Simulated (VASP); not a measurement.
Input of a VASP 6.6.1 run:

Contents of POSCAR:

```
Na4NbInSi3O12
1.0
    4.6199803302      2.6673468873      7.4958311100
   -4.6199803302      2.6673468873      7.4958311100
    0.0000000000     -5.3346937746      7.4958311100
Na Nb In Si O
8 2 2 6 24
Direct
    0.8857399100      0.6215388400      0.2349001000
    0.6215388400      0.2349001000      0.8857399100
    0.2349001000      0.8857399100      0.6215388400
    0.3857399100      0.7349001000      0.1215388400
    0.7349001000      0.1215388400      0.3857399100
    0.1215388400      0.3857399100      0.7349001000
    0.4952687400      0.4952687400      0.4952687400
    0.9952687400      0.9952687400      0.9952687400
    0.6468015300      0.6468015300      0.6468015300
    0.1468015300      0.1468015300      0.1468015300
    0.3498458900      0.3498458900      0.3498458900
    0.8498458900      0.8498458900      0.8498458900
    0.5451517700      0.9558785200      0.2525945800
    0.9558785200      0.2525945800      0.5451517700
    0.2525945800      0.5451517700      0.9558785200
    0.0451517700      0.7525945800      0.4558785200
    0.7525945800      0.4558785200      0.0451517700
    0.4558785200      0.0451517700      0.7525945800
    0.5290695800      0.1248334400      0.2767529000
    0.1248334400      0.2767529000      0.5290695800
    0.2767529000      0.5290695800      0.1248334400
    0.0290695800      0.7767529000      0.6248334400
    0.7767529000      0.6248334400      0.0290695800
    0.6248334400      0.0290695800      0.7767529000
    0.4968859700      0.8587395800      0.7236377900
    0.8587395800      0.7236377900      0.4968859700
    0.7236377900      0.4968859700      0.8587395800
    0.9968859700      0.2236377900      0.3587395800
    0.2236377900      0.3587395800      0.9968859700
    0.3587395800      0.9968859700      0.2236377900
    0.4225176400      0.2261158100      0.5885052000
    0.2261158100      0.5885052000      0.4225176400
    0.5885052000      0.4225176400      0.2261158100
    0.9225176400      0.0885052000      0.7261158100
    0.0885052000      0.7261158100      0.9225176400
    0.7261158100      0.9225176400      0.0885052000
    0.5556173400      0.7758865000      0.4337183900
    0.7758865000      0.4337183900      0.5556173400
    0.4337183900      0.5556173400      0.7758865000
    0.0556173400      0.9337183900      0.2758865000
    0.9337183900      0.2758865000      0.0556173400
    0.2758865000      0.0556173400      0.9337183900
```

Contents of INCAR.step1:

```
SYSTEM = Na4NbInSi3O12
ALGO = Normal ; EDIFF = 1E-5
ENCUT = 580 ; GGA = PE
GGA_COMPAT = .False. ; ISMEAR = -1
KPAR = 4 ; LASPH = .True.
LCHARG = .False. ; LREAL = .False.
LWAVE = .True. ; NBANDS = 165
NELM = 120 ; PREC = Accurate
SIGMA = 0.02
```

File INCAR.step2:

```
SYSTEM = Na4NbInSi3O12
ALGO = Normal ; EDIFF = 1E-7
ENCUT = 580 ; GGA_COMPAT = .False.
ISIF = 2 ; ISMEAR = -1
ISTART = 1 ; KPAR = 4
LASPH = .True. ; LCHARG = .False.
LEFG = .True. ; LMIXTAU = .True.
LREAL = .False. ; LWAVE = .False.
METAGGA = R2SCAN ; NBANDS = 165
NELM = 120 ; PREC = Accurate
SIGMA = 0.02
```

The input KPOINTS:

```
k-points
0
Gamma
  3 3 3
  0 0 0
```

Potentials or basis: VASP PAW PBE potentials, release 64 (Na_pv, Nb_sv, In_d, Si, O).

Command:

```sh
$ cat potpaw_PBE.64/Na_pv/POTCAR potpaw_PBE.64/Nb_sv/POTCAR potpaw_PBE.64/In_d/POTCAR potpaw_PBE.64/Si/POTCAR potpaw_PBE.64/O/POTCAR > POTCAR
$ cp INCAR.step1 INCAR
$ mpirun -np 4 vasp_std > vasp.out
$ cp INCAR.step2 INCAR
$ mpirun -np 4 vasp_std > vasp.out
```

(1) Estimate the band gap on the k mesh.

(2) What does it give for the pressure?

(3) Estimate the largest force.

## Answers

(1) 2.88 eV.

(2) -5.5 GPa.

(3) 0.342 eV/Å.

Caveat: the cell stands under tension; without QUAD_EFG the Cq values of the log hold for a quadrupole moment of 1 mb, not for the nuclei; the PAW data sets were made with another functional, which shifts forces and pressure a little; spin-orbit coupling is left out, which moves the levels of the heavy elements.

Cost: the VASP run behind this (42 atoms in its input) took 27 min (wall time) on 4 MPI ranks of AMD EPYC 9R45 (Zen 5). The host was shared with other jobs, which can slow a run.
